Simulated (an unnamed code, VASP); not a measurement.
## Two plane-wave programs on ZrO2

```
Zr O
1.0
    -2.00695    2.00695    5.34753
     2.00695   -2.00695    5.34753
     2.00695    2.00695   -5.34753
Zr O
2 4
Cartesian
  0.0000 2.0069 2.6738
  0.0000 0.0000 0.0000
  0.0000 2.0069 0.5201
  0.0000 0.0000 8.5414
  0.0000 0.0000 2.1537
  0.0000 2.0069 4.8275
```

Alike in both runs: task single point; functional PBEsol; k mesh 6 × 6 × 6; occupations tetrahedron; no spin polarisation.

```csv
,VASP,unnamed code
version,VASP 6.6.1,unnamed code
potentials or method,"VASP PAW PBE potentials, release 64 (Zr_sv, O)",plane waves
plane-wave cutoff (eV),600,420
valence electrons in the cell,48,48
```

```tsv
	VASP	unnamed code	unnamed code less VASP
gap on the k mesh at the Fermi level (eV)	3.87	3.87	+0.004
pressure (GPa)	-2.0	-2.2	-0.22
traceless stress, the component that is largest in VASP (GPa)	-0.10	-0.14	-0.037
rms of the force components (eV/Å)	0.020	0.023	+0.0023
```

VASP's potentials were made for PBE, not for PBEsol. Atom by atom the forces differ by 0.002 eV/Å (rms over components). With one functional, cell and mesh, what is left measures potentials, basis and numerics. The unnamed code's warnings: band table not solved further, tetrahedron derivatives may miss energy slope.

Time and hardware:

|  | VASP | unnamed code |
| --- | --- | --- |
| wall time | not given | 2.7 s |
| run on | 1 core | 4 threads |
| processor | Intel Xeon 8259CL | Arm Neoverse V1 |
| launch command | `mpirun -np 1 vasp_std > vasp.out` | `dft run input.yaml --threads 4 --pin off --max-ram 4608MiB --backend cpu --events-out ev --progress --plain --runs-dir out` |

Each run was timed once on a shared host, so it is rough. A time includes anything else that the run computed. The unnamed code was a development build. These times show the scale of the cost.
